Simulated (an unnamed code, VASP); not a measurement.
Si5N: VASP beside the unnamed code

```
Si N
1.0
     3.83459    0.10119   -0.32729
    -1.83306    3.17094    0.00191
    -1.48668   -0.86878   17.44864
Si N
10 2
Direct
  0.26259 0.63126 0.15418
  0.26163 0.63079 0.65413
  0.40344 0.70178 0.29208
  0.40264 0.70140 0.79205
  0.79711 0.39864 0.33934
  0.79631 0.39825 0.83930
  0.86518 0.43255 0.47703
  0.86492 0.43244 0.97700
  0.86974 0.93481 0.10836
  0.86879 0.93434 0.60833
  0.80354 0.90173 0.50408
  0.80411 0.90202 0.00411
```

Change from the starting cell: cell x2, atoms moved at random (sigma 0.15 Å) and cell strained at random (1.5 %), then relaxed without symmetry.

Alike in both runs: functional PBE; k mesh 6 × 6 × 2; occupations gaussian, width 0.2 eV; no spin polarisation.

The unnamed code relaxed the structure, and its values are those at the end. VASP's run is a single point on that final structure, the one shown.

```csv
,VASP,unnamed code
version,VASP 6.6.1,unnamed code
potentials or method,"VASP PAW PBE potentials, release 64 (Si, N)","scalar-relativistic, plane waves, PAW"
plane-wave cutoff (eV),520,420
valence electrons in the cell,50,50
```

VASP gave:

* gap on the k mesh at the Fermi level (eV): none
* pressure (GPa): -0.1
* rms of the force components (eV/Å): 0.006

Task: Estimate the unnamed code's values.

Result: gap on the k mesh at the Fermi level (eV): none; pressure (GPa): 0.0; rms of the force components (eV/Å): 0.004.

A gap of «none» marks a metal or a gap that the smearing closes. The functional is the same, so the differences come from potentials, cutoffs and numerics.

How long it took:

- unnamed code: 296 s of wall time on 1 thread of an AMD EPYC 9R45 (Zen 5), started by `dft run input.yaml --threads 1 --pin off --max-ram 2560MiB --backend cpu --events-out ev --progress --plain --runs-dir out`.

Each run was timed once on a shared host, so it is rough. The unnamed code's time covers its whole relaxation, of 23 steps. The unnamed code was a development build. These times show the scale of the cost.
